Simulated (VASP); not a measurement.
## VN2: single point with PBEsol

Crystal: VN2.

```
V N
1.0
    -2.15075    2.15075    2.49135
     2.15075   -2.15075    2.49135
     2.15075    2.15075   -2.49135
V N
2 4
Direct
  0.25000 0.25000 0.00000
  0.75000 0.75000 0.00000
  0.11510 0.61510 0.73020
  0.61510 0.88490 0.50000
  0.88490 0.38490 0.26980
  0.38490 0.11510 0.50000
```

- Program: VASP 6.6.1
- Task: single point
- Functional: PBEsol
- Potentials or basis: VASP PAW PBE potentials, release 64 (V_sv, N)
- Cutoff: 520 eV
- k mesh: 12 × 12 × 12
- Occupations: gaussian, width 0.1 eV
- Spin: no spin polarisation
- Dipole correction: no
- Further INCAR settings: ALGO = Normal; EDIFF = 1e-07; NBANDS = 32

```yaml
Pressure: -10.9 GPa
Largest_force: 0.379 eV/Å
Band_gap_on_the_k_mesh: zero (band 23 reaches 11.56 eV, above the bottom of band 24 at 11.20 eV)
```

Forces on the atoms (eV/Å):
```
V    0.000  0.000  0.000
V    0.000  0.000  0.000
N   -0.268 -0.268  0.000
N    0.268 -0.268  0.000
N    0.268  0.268  0.000
N   -0.268  0.268  0.000
```

Stress tensor (GPa, compression positive):
```
-10.62   0.00   0.00
  0.00 -10.62   0.00
  0.00   0.00 -11.37
```

Levels at points of the mesh, in eV from the Fermi level:
| k point | band 19 | band 20 | band 21 | band 22 | band 23 | band 24 | band 25 | band 26 | band 27 | band 28 |
| --- | --- | --- | --- | --- | --- | --- | --- | --- | --- | --- |
| (0.00, 0.00, 0.00) | -3.36 | -2.93 | -2.65 | -2.65 | -2.65 | 0.76 | 0.90 | 0.90 | 1.34 | 1.96 |
| (0.50, 0.00, 0.00) | -3.41 | -3.41 | -3.20 | -3.20 | 0.17 | 0.17 | 0.73 | 0.73 | 1.05 | 1.05 |
| (0.50, 0.50, 0.00) | -4.94 | -4.63 | -2.79 | -2.59 | -1.39 | 0.00 | 0.78 | 1.11 | 1.86 | 2.19 |
| (0.50, 0.50, 0.50) | -4.70 | -2.16 | -2.16 | -0.27 | -0.15 | -0.11 | -0.09 | 0.03 | 1.94 | 1.94 |

Run time: 2.4 min on 1 thread of AMD EPYC 9R45 96-Core Processor (Zen 5), on a shared host, peak memory 0.28 GiB.

Caveat: the PAW data sets were made with another functional, which shifts forces and pressure a little; the run has no spin polarisation. With open d or f shells a metallic result of PBEsol can be an artefact of self-interaction; +U or a hybrid may open a gap.
